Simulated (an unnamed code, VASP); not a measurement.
**Two plane-wave programs on W**

File INCAR:

```
SYSTEM = W
  ALGO = Normal
  EDIFF = 1E-6
  ENCUT = 520
  GGA = CA
  ISIF = 2
  ISMEAR = 0
  LASPH = .TRUE.
  LCHARG = .TRUE.
  LELF = .TRUE.
  LREAL = .FALSE.
  LVHAR = .TRUE.
  LWAVE = .FALSE.
  NBANDS = 13
  NELM = 100
  PREC = Accurate
  SIGMA = 0.15
```

The input KPOINTS:

```
k-points
0
G
  20 20 20
  0 0 0
```

File POSCAR:

```
W
1.0
   -1.6151203733      1.6151203733      1.6151203733
    1.6151203733     -1.6151203733      1.6151203733
    1.6151203733      1.6151203733     -1.6151203733
W
1
Direct
    0.0000000000      0.0000000000      0.0000000000
```

Input for the unnamed code:

```yaml
crystal:
  lattice:
    - [-1.6151203733, 1.6151203733, 1.6151203733]
    - [1.6151203733, -1.6151203733, 1.6151203733]
    - [1.6151203733, 1.6151203733, -1.6151203733]
  atoms:
    - { symbol: W, position: [0.0, 0.0, 0.0] }
basis:
  ecutwfc: 420
kpoints:
  mp_grid: { grid: [20, 20, 20] }
hamiltonian:
  xc: lda
  pseudopotentials: { kind: paw, paw: { folder: soft_1 } }
scf:
  occupations: { method: gaussian, width: 0.15 }
output:
  forces: true
  stress: true
  eigenvalues: true
  write_density: true
  write_potential: true
  elf: true
  volumetric_format: npy
```

Change from the starting cell: equal engineering shear yz, xz and xy +0.0000, equal normal strain along x, y and z +0.0300.

Alike in both runs: task single point; functional LDA; k mesh 20 × 20 × 20; occupations gaussian, width 0.15 eV; no spin polarisation.

```csv
,VASP,unnamed code
version,VASP 6.6.1,unnamed code
potentials or method,"VASP PAW LDA potentials, release 64 (W_sv), cutoff 520 eV","scalar-relativistic, plane waves, PAW"
valence electrons in the cell,14,14
```

VASP gave:

| Property | Result |
| --- | --- |
| gap on the k mesh at the Fermi level (eV) | none |
| pressure (GPa) | -23.6 |

Problem. Estimate the unnamed code's values.

Solution. gap on the k mesh at the Fermi level (eV): none; pressure (GPa): -24.9.

LDA's correlation is that of Perdew and Zunger in VASP and of Perdew and Wang (1992) in the unnamed code. A gap of «none» marks a metal or a gap that the smearing closes.

Neither program's run includes spin-orbit coupling.

Time and hardware:

|  | unnamed code | VASP |
| --- | --- | --- |
| wall time | 4.2 s | not given |
| run on | 1 thread | 1 core |
| processor | Arm Neoverse V1 | Intel Xeon Platinum 8375C (Ice Lake) |
| launch command | `dft run input.yaml --threads 1 --pin off --max-ram 2048MiB --backend cpu --events-out ev --progress --plain --runs-dir out` | `mpirun -np 1 vasp_std > vasp.out` |

Each time is that of a single run on a shared host, so it is rough. A time includes anything else that the run computed. The unnamed code was a development build.
